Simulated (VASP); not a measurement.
# Sr2Ga (P-3m1) in VASP: a series of runs

Sr2Ga is run at these levels: PBE; tasks: single point, relaxation of cell and atoms.

Everything below comes from runs of VASP 6.6.1. Logs are shortened: lines on timing, memory, paths and dates and some standing lists are left out, and cuts for length are marked.

## Step 1: The cell of the first run

It takes space group P-3m1 (No. 164, trigonal). The conventional cell has a = 3.835 Å, b = 3.835 Å, c = 5.213 Å, α = 90.00°, β = 90.00°, γ = 120.00°. Within 3.5 Å of Sr (site symmetry 3m) lie 3 Ga at 2.57 Å and 6 Sr at 3.42 Å. Within 3.4 Å of Ga (site symmetry -3m) lie 6 Sr at 2.57 Å.

The cell was generated, and may not be a known phase.

## Step 2: Single point, PBE

INCAR reads:

```
SYSTEM = Sr2Ga
PREC = Accurate ; ENCUT = 520
EDIFF = 1E-6 ; ISMEAR = 0
SIGMA = 0.1 ; LREAL = .False.
LASPH = .True. ; NELM = 100
ALGO = Normal ; ISIF = 2
LWAVE = .False. ; LCHARG = .True.
GGA = PE ; LELF = .True.
LVHAR = .True. ; NBANDS = 24
```

KPOINTS reads:

```
Automatic mesh
0
Gamma
  6 6 4
  0 0 0
```

POSCAR reads:

```
Sr2Ga
1.0
    3.8348464200      0.0000000000      0.0000000000
   -1.9174232100      3.3210744200      0.0000000000
    0.0000000000      0.0000000000      5.2126723800
Sr Ga
2 1
Direct
    0.3333333300      0.6666666700      0.2500000000
    0.6666666700      0.3333333300      0.7500000000
    0.0000000000      0.0000000000      0.0000000000
```

Potentials or basis: VASP PAW PBE potentials, release 64 (Sr_sv, Ga_d).

Run with:

```console
$ cat potpaw_PBE.64/Sr_sv/POTCAR potpaw_PBE.64/Ga_d/POTCAR > POTCAR
$ mpirun -np 1 vasp_std > vasp.out
```

OUTCAR:

```text
SYSTEM = Sr2Ga
   PREC = Accurate
   ENCUT = 520
   EDIFF = 1E-6
   ISMEAR = 0
   LREAL = .False.
   LASPH = .True.
   NELM = 100
   ISIF = 2
   GGA = PE

 ion  position               nearest neighbor table
   1  0.333  0.667  0.250-   3 2.57   3 2.57   3 2.57   2 3.42   2 3.42   2 3.42   2 3.42   2 3.42
                             2 3.42
   2  0.667  0.333  0.750-   3 2.57   3 2.57   3 2.57   1 3.42   1 3.42   1 3.42   1 3.42   1 3.42
                             1 3.42
   3  0.000  0.000  0.000-   1 2.57   2 2.57   2 2.57   1 2.57   2 2.57   1 2.57

  LATTYP: Found a hexagonal cell.
 ALAT       =     3.8348464200
 C/A-ratio  =     1.3592910404

  Lattice vectors:

 A1 = (   3.8348464200,   0.0000000000,   0.0000000000)
 A2 = (  -1.9174232100,   3.3210744200,   0.0000000000)
 A3 = (   0.0000000000,   0.0000000000,   5.2126723800)

Analysis of symmetry for initial positions (statically):
=====================================================================
 Subroutine PRICEL returns:
 Original cell was already a primitive cell.

 Routine SETGRP: Setting up the symmetry group for a
 hexagonal supercell.

 Subroutine GETGRP returns: Found 12 space group operations
 (whereof 12 operations were pure point group operations)
 out of a pool of 24 trial point group operations.

The static configuration has the point symmetry D_3d.

Analysis of symmetry for dynamics (positions and initial velocities):
=====================================================================
 Subroutine PRICEL returns:
 Original cell was already a primitive cell.

 Routine SETGRP: Setting up the symmetry group for a
 hexagonal supercell.

 Subroutine GETGRP returns: Found 12 space group operations
 (whereof 12 operations were pure point group operations)
 out of a pool of 24 trial point group operations.

The dynamic configuration has the point symmetry D_3d.

 Subroutine INISYM returns: Found 12 space group operations
 (whereof 12 operations are pure point group operations),
 and found     1 'primitive' translations

----------------------------------------------------------------------------------------

                                     Primitive cell

  volume of cell :      66.3876

  direct lattice vectors                    reciprocal lattice vectors
     3.834846420  0.000000000  0.000000000     0.260766636  0.150553687  0.000000000
    -1.917423210  3.321074420  0.000000000     0.000000000  0.301107375  0.000000000
     0.000000000  0.000000000  5.212672380     0.000000000  0.000000000  0.191840179

  length of vectors
     3.834846420  3.834846421  5.212672380     0.301107375  0.301107375  0.191840179

  position of ions in fractional coordinates (direct lattice)
     0.333333330  0.666666670  0.250000000
     0.666666670  0.333333330  0.750000000
     0.000000000  0.000000000  0.000000000

  ion indices of the primitive-cell ions
   primitive index   ion index
                 1           1
                 2           2
                 3           3

----------------------------------------------------------------------------------------

 KPOINTS: Automatic mesh

Automatic generation of k-mesh.
 Grid dimensions read from file:
 generate k-points for:    6    6    4

 Generating k-lattice:

  Cartesian coordinates                     Fractional coordinates (reciprocal lattice)
     0.043461106  0.025092281  0.000000000     0.166666667  0.000000000  0.000000000
     0.000000000  0.050184562  0.000000000     0.000000000  0.166666667  0.000000000
     0.000000000  0.000000000  0.047960045     0.000000000  0.000000000  0.250000000

  Length of vectors
     0.050184562  0.050184562  0.047960045

  Shift w.r.t. Gamma in fractional coordinates (k-lattice)
     0.000000000  0.000000000  0.000000000

 Subroutine IBZKPT returns following result:
 ===========================================

 Found     24 irreducible k-points:

 Following reciprocal coordinates:
            Coordinates               Weight
  0.000000  0.000000  0.000000      1.000000
  0.166667  0.000000  0.000000      6.000000
  0.333333 -0.000000  0.000000      6.000000
  0.500000  0.000000  0.000000      3.000000
  0.166667  0.166667  0.000000      6.000000
  0.333333  0.166667  0.000000     12.000000
[... 16 lines left out ...]
  0.333333  0.166667  0.500000     12.000000
  0.333333  0.333333  0.500000      2.000000
   k-points           NKPTS =     24   k-points in BZ     NKDIM =     24   number of bands    NBANDS=     24
   number of dos      NEDOS =    301   number of ions     NIONS =      3
   total plane-waves  NPLWV =  36000
   dimension x,y,z NGX =    30 NGY =   30 NGZ =   40
   dimension x,y,z NGXF=    60 NGYF=   60 NGZF=   80
   ions per type =               2   1
   NGX,Y,Z   is equivalent  to a cutoff of  13.01, 13.01, 12.76 a.u.
   NGXF,Y,Z  is equivalent  to a cutoff of  26.01, 26.01, 25.51 a.u.
 SYSTEM =  Sr2Ga
   PREC   = accura    normal or accurate (medium, high low for compatibility)
   ISTART =      0    job   : 0-new  1-cont  2-samecut
   ICHARG =      2    charge: 1-file 2-atom 10-const
   ISPIN  =      1    spin polarized calculation?
   LNONCOLLINEAR =      F non collinear calculations
   LSORBIT =      F    spin-orbit coupling
   LASPH  =      T    aspherical Exc in radial PAW
   ENCUT  =  520.0 eV  38.22 Ry    6.18 a.u.   7.13  7.13  9.69*2*pi/ulx,y,z
   NELM   =    100;   NELMIN=  2; NELMDL= -5     # of ELM steps
   EDIFF  = 0.1E-05   stopping-criterion for ELM
   LREAL  =      F    real-space projection
   EDIFFG = 0.1E-04   stopping-criterion for IOM
   NSW    =      0    number of steps for IOM
   IBRION =     -1    ionic relax: 0-MD 1-quasi-New 2-CG
   NFREE  =      0    steps in history (QN), initial steepest desc. (CG)
   ISIF   =      2    stress and relaxation
   ISYM   =      2    0-nonsym 1-usesym 2-fastsym
   POTIM  = 0.5000    time-step for ionic-motion
   TEBEG  =    0.0;   TEEND  =   0.0 temperature during run
   PSTRESS=    0.0 pullay stress
   NELECT =      33.0000    total number of electrons
   NUPDOWN=      -1.0000    fix difference up-down
   EMIN   =  10.00;   EMAX   =-10.00  energy-range for DOS
   EFERMI =   0.00;   METHOD = LEGACY
   ISMEAR =     0;   SIGMA  =   0.10  broadening in eV -4-tet -1-fermi 0-gaus
   EFERMI_NEDOS =   21; number of points for ismear=-14 and -15
   IALGO  =     38    algorithm
   IMIX   =      4    mixing-type and parameters
     AMIX     =   0.40;   BMIX     =  1.00
     AMIX_MAG =   1.60;   BMIX_MAG =  1.00
  volume/ion in A,a.u.               =      22.13       149.34
  Fermi-wavevector in a.u.,A,eV,Ry     =   1.296832  2.450658 22.881923  1.681774
  Thomas-Fermi vector in A             =   2.428263
   LORBIT       =      0    0 simple, 1 ext, 2 COOP (PROOUT), +10 PAW based schemes
   GGA     = PE    functional components
   LHFCALC =     F    Hartree Fock is set to
   AEXX    =    0.0000 exact exchange contribution
   IVDW    =     0    specifies the selected vdW correction
   LEPSILON=     F    determine dielectric tensor
   LRPA    =     F    only Hartree local field effects (RPA)
 non-spin polarized calculation
 Gauss-broadening in eV      SIGMA  =   0.10
  energy-cutoff  :      520.00
  volume of cell :       66.39
 maximum number of plane-waves:      1809
 NGX is ok and might be reduce to    30

 number of electron      32.9999990 magnetization

 Free energy of the ion-electron system (eV)
  ---------------------------------------------------
  ext. energy  EPLUGINS =         0.00000000
  ---------------------------------------------------
  free energy    TOTEN  =        -0.94131363 eV

  energy without entropy =       -0.91786927  energy(sigma->0) =       -0.92959145

 E-fermi :   5.3181     XC(G=0): -10.4180

 val. band max:        5.3092767860   @ k =   0.3333   0.1667   0.2500
 cond. band min:       5.3283361575   @ k =   0.0000   0.0000   0.0000
 fundamental gap:      0.0190593715
 Fermi energy:         5.3180663918

 k-point     1 :       0.0000    0.0000    0.0000
  band No.  band energies     occupation
      1     -29.8118      2.00000
      2     -29.5447      2.00000
      3     -12.9285      2.00000
      4     -12.1513      2.00000
      5     -12.1513      2.00000
      6     -11.5657      2.00000
[... 16 lines left out ...]
     23       8.9475      0.00000
     24      10.3796      0.00000

 k-point     2 :       0.1667    0.0000    0.0000
  band No.  band energies     occupation
      1     -29.7827      2.00000
      2     -29.5484      2.00000
      3     -12.8159      2.00000
      4     -12.1915      2.00000
      5     -12.1492      2.00000
      6     -11.8291      2.00000
[... 16 lines left out ...]
     23       9.9020      0.00000
     24      11.4884      0.00000

 k-point     3 :       0.3333   -0.0000    0.0000
  band No.  band energies     occupation
      1     -29.7150      2.00000
      2     -29.5649      2.00000
      3     -12.5679      2.00000
      4     -12.3918      2.00000
      5     -12.1368      2.00000
      6     -12.1130      2.00000
[... 16 lines left out ...]
     23      11.3751      0.00000
     24      12.9748      0.00000

 k-point     4 :       0.5000    0.0000    0.0000
  band No.  band energies     occupation
      1     -29.6677      2.00000
      2     -29.5865      2.00000
      3     -12.6516      2.00000
      4     -12.2820      2.00000
      5     -12.1214      2.00000
      6     -12.1040      2.00000
[... 16 lines left out ...]
     23      11.9493      0.00000
     24      12.2146      0.00000

 k-point     5 :       0.1667    0.1667    0.0000
  band No.  band energies     occupation
      1     -29.7340      2.00000
      2     -29.5588      2.00000
      3     -12.6269      2.00000
      4     -12.2532      2.00000
      5     -12.2204      2.00000
      6     -12.0830      2.00000
[... 451 lines left out ...]
 k-point    22 :       0.1667    0.1667    0.5000
  band No.  band energies     occupation
      1     -29.6545      2.00000
      2     -29.6393      2.00000
      3     -12.6287      2.00000
      4     -12.5410      2.00000
      5     -12.0501      2.00000
      6     -11.9165      2.00000
[... 16 lines left out ...]
     23      10.5028      0.00000
     24      11.7987      0.00000

 k-point    23 :       0.3333    0.1667    0.5000
  band No.  band energies     occupation
      1     -29.6293      2.00000
      2     -29.6240      2.00000
      3     -12.7345      2.00000
      4     -12.6363      2.00000
      5     -12.1221      2.00000
      6     -12.0461      2.00000
[... 16 lines left out ...]
     23      11.3943      0.00000
     24      11.5360      0.00000

 k-point    24 :       0.3333    0.3333    0.5000
  band No.  band energies     occupation
      1     -29.6199      2.00000
      2     -29.6199      2.00000
      3     -12.6165      2.00000
      4     -12.6165      2.00000
      5     -12.3460      2.00000
      6     -12.1095      2.00000
[... 16 lines left out ...]
     23       9.8533      0.00000
     24      12.3928      0.00000

------------------------ aborting loop because EDIFF is reached ----------------------------------------

  FORCE on cell =-STRESS in cart. coord.  units (eV):
  Direction    XX          YY          ZZ          XY          YZ          ZX
  --------------------------------------------------------------------------------------
  -------------------------------------------------------------------------------------
  Total       20.4058286     20.4058286     15.0734025      0.0000000      0.0000000     -0.0000000
  in kB      492.4677586    492.4677588    363.7766877      0.0000000      0.0000000     -0.0000000
  external PRESSURE =     449.5707351 kB  Pullay stress =       0.0000000 kB

 VOLUME and BASIS-vectors are now :
 -----------------------------------------------------------------------------
  energy-cutoff  :      520.00
  volume of cell :       66.39
      direct lattice vectors                 reciprocal lattice vectors
     3.834846420  0.000000000  0.000000000     0.260766636  0.150553687  0.000000000
    -1.917423210  3.321074420  0.000000000     0.000000000  0.301107375  0.000000000
     0.000000000  0.000000000  5.212672380     0.000000000  0.000000000  0.191840179

 POSITION                                       TOTAL-FORCE (eV/Angst)
 -----------------------------------------------------------------------------------
     -0.00000      2.21405      1.30317         0.000000      0.000000      4.911263
      1.91742      1.10702      3.90950         0.000000      0.000000     -4.911263
      0.00000      0.00000      0.00000        -0.000000      0.000000     -0.000000
 -----------------------------------------------------------------------------------
    total drift:                                0.000000      0.000000      0.000000

  FREE ENERGIE OF THE ION-ELECTRON SYSTEM (eV)
  ---------------------------------------------------
  free  energy   TOTEN  =        -0.9413136305 eV

  energy  without entropy=       -0.9178692745  energy(sigma->0) =       -0.92959145
```

It took 70 s on 1 thread of Oxide Virtual Turin-like, shared host; peak memory 0.17 GiB.

Results:

```
Free energy            : -0.9413 eV
Pressure               : 45.0 GPa
Largest force          : 4.911 eV/Å
Band gap on the k mesh : zero (an odd number of electrons rules out a gap without spin polarisation)
```

Forces on the atoms (eV/Å):
```
Sr   0.000  0.000  4.911
Sr   0.000  0.000 -4.911
Ga   0.000  0.000  0.000
```

Caveat: the stress differs along the axes, from 36 to 49 GPa; forces of over 1 eV/Å act on the atoms, so gaps and moduli don't describe the material at rest.

## Step 3: Single point, PBE

This run uses another cell than the first one, of 41.23 Å³/atom.

INCAR reads:

```
PREC = Accurate
ENCUT = 520
EDIFF = 1E-7
ISMEAR = 0
SIGMA = 0.1
LREAL = False
LASPH = True
NELM = 60
ALGO = Fast
ISIF = 2
LWAVE = False
LCHARG = False
GGA = PE
NBANDS = 24
```

KPOINTS reads:

```
regular mesh
0
Gamma
  6 6 4
```

POSCAR reads:

```
Sr2Ga
1.0
    4.2259662677      0.0000000000      0.0000000000
   -2.1129831339      3.6597941434      0.0000000000
    0.0000000000      0.0000000000      7.9973152184
Sr Ga
2 1
Direct
    0.3333333333      0.6666666667      0.2717075050
    0.6666666667      0.3333333333      0.7282924950
    0.0000000000      0.0000000000      0.0000000000
```

Potentials or basis: VASP PAW PBE potentials, release 64 (Sr_sv, Ga_d).

Run with:

```console
$ cat potpaw_PBE.64/Sr_sv/POTCAR potpaw_PBE.64/Ga_d/POTCAR > POTCAR
$ mpirun -np 1 vasp_std > vasp.out
```

It took 6.8 min on 1 thread of Oxide Virtual Turin-like, shared host; peak memory 0.24 GiB.

It converged, with:

```yaml
Free_energy: -6.5454 eV
Pressure: 0.2 GPa
Band_gap_on_the_k_mesh: zero (an odd number of electrons rules out a gap without spin polarisation)
```

Stress tensor (GPa, compression positive):
```
0.04 0.00 0.00
0.00 0.04 0.00
0.00 0.00 0.43
```

Levels at points of the mesh, in eV from the Fermi level:
| k point | band 15 | band 16 | band 17 | band 18 | band 19 | band 20 |
| --- | --- | --- | --- | --- | --- | --- |
| (0.00, 0.00, 0.00) | -2.10 | -1.85 | 1.73 | 1.73 | 1.85 | 2.87 |
| (0.50, 0.00, 0.00) | -1.89 | -0.54 | -0.03 | 0.65 | 0.93 | 1.11 |
| (0.00, 0.00, 0.50) | -3.05 | 0.04 | 0.37 | 1.66 | 1.66 | 2.71 |
| (0.50, 0.00, 0.50) | -1.81 | -0.54 | -0.08 | 0.42 | 1.23 | 1.47 |

## Step 4: Relaxation of cell and atoms, PBE

INCAR reads:

```
SYSTEM = Sr2Ga
PREC = Accurate
ENCUT = 600
EDIFF = 1E-7
ISMEAR = 0
SIGMA = 0.1
LREAL = .FALSE.
LASPH = .TRUE.
NELM = 100
ALGO = Normal
ISIF = 3
LWAVE = .FALSE.
LCHARG = .FALSE.
GGA = PE
IBRION = 2
NSW = 90
EDIFFG = -0.04
```

KPOINTS reads:

```
regular mesh
0
G
  6 6 4
  0 0 0
```

POSCAR reads:

```
Sr2Ga
1.0
    3.8348464200      0.0000000000      0.0000000000
   -1.9174232100      3.3210744200      0.0000000000
    0.0000000000      0.0000000000      5.2126723800
Sr Ga
2 1
Direct
    0.3333333300      0.6666666700      0.2500000000
    0.6666666700      0.3333333300      0.7500000000
    0.0000000000      0.0000000000      0.0000000000
```

Run with:

```console
$ cat potpaw_PBE.64/Sr_sv/POTCAR potpaw_PBE.64/Ga_d/POTCAR > POTCAR
$ mpirun -np 1 vasp_std > vasp.out
```

It took 21 min on 1 thread of Oxide Virtual Turin-like, shared host; peak memory 0.2 GiB.

The run converged. Its results:

```yaml
Free_energy: -6.5219 eV
Relaxed_volume: 41.20 Å³/atom
Relaxed_cell: a = 4.213 Å, b = 4.213 Å, c = 8.043 Å, α = 90.00°, β = 90.00°, γ = 120.00°
Space_group_after_relaxing_to_0.1_Å: P-3m1 (No. 164)
Energy_gained_by_relaxing: 1860.2 meV/atom
Ionic_steps: 25
Pressure_after_relaxing: 0.0 GPa
Largest_force_after_relaxing: 0.013 eV/Å
Band_gap_on_the_k_mesh: zero (an odd number of electrons rules out a gap without spin polarisation)
```

Forces on the atoms (eV/Å):
```
Sr   0.000  0.000  0.013
Sr   0.000  0.000 -0.013
Ga   0.000  0.000  0.000
```

Step by step:
```
step  energy change (eV)  largest force (eV/Å)  pressure (GPa)  volume (Å³)
   1              0.0000                4.9109           44.95        66.39
   2             -4.9246                1.0140           -2.03       145.47
   3             -5.1900                0.6434            1.46       115.21
   4             -5.1974                0.7942            0.30       121.54
   5             -5.2001                0.7625            0.54       120.00
   6             -5.2002                0.7338            0.77       118.71
   7             -5.2593                0.6342            0.51       121.41
   8             -5.3742                0.3716           -0.23       129.74
   9             -5.3802                0.0351           -1.08       147.45
  10             -5.4085                0.1464           -0.77       139.36
  11             -5.4209                0.1490            0.41       133.11
  12             -5.4257                0.0416           -0.03       135.20
  13             -5.4276                0.0434            0.00       134.96
  14             -5.4353                0.0485            0.07       134.22
  15             -5.4577                0.0563            0.20       132.62
  16             -5.4994                0.0201            0.40       128.93
  17             -5.5701                0.0969            0.77       119.86
  18             -5.5614                0.0795            0.89       118.02
  19             -5.5694                0.0943            0.79       119.47
  20             -5.5700                0.0885            0.75       119.52
  21             -5.5707                0.0700            0.65       119.65
  22             -5.5715                0.0675            0.62       119.83
  23             -5.5738                0.0599            0.54       120.37
  24             -5.5773                0.0444            0.37       121.44
  25             -5.5805                0.0134            0.05       123.60
```

Final structure:
```yaml
crystal:
  lattice:
    - [4.21256, 0.00000, 0.00000]
    - [-2.10628, 3.64818, 0.00000]
    - [0.00000, 0.00000, 8.04252]
  atoms:
    - { symbol: Sr, position: [0.33333, 0.66667, 0.27151] }
    - { symbol: Sr, position: [0.66667, 0.33333, 0.72849] }
    - { symbol: Ga, position: [0.00000, 0.00000, 0.00000] }
```

Levels at points of the mesh, in eV from the Fermi level:
```
           k point  band 15  band 16  band 17  band 18  band 19  band 20
(0.00, 0.00, 0.00)    -2.11    -1.87     1.77     1.77     1.81     2.88
(0.50, 0.00, 0.00)    -1.89    -0.55    -0.03     0.65     0.93     1.14
(0.00, 0.00, 0.50)    -3.06     0.01     0.34     1.70     1.70     2.72
(0.50, 0.00, 0.50)    -1.81    -0.54    -0.08     0.41     1.26     1.46
```

Caveat: the volume moved by over 15 % at a fixed basis, so the end points are rough.

[end of part 1 of 2]

The gap in the log of VASP goes by the Fermi energy; the results here count the filled bands.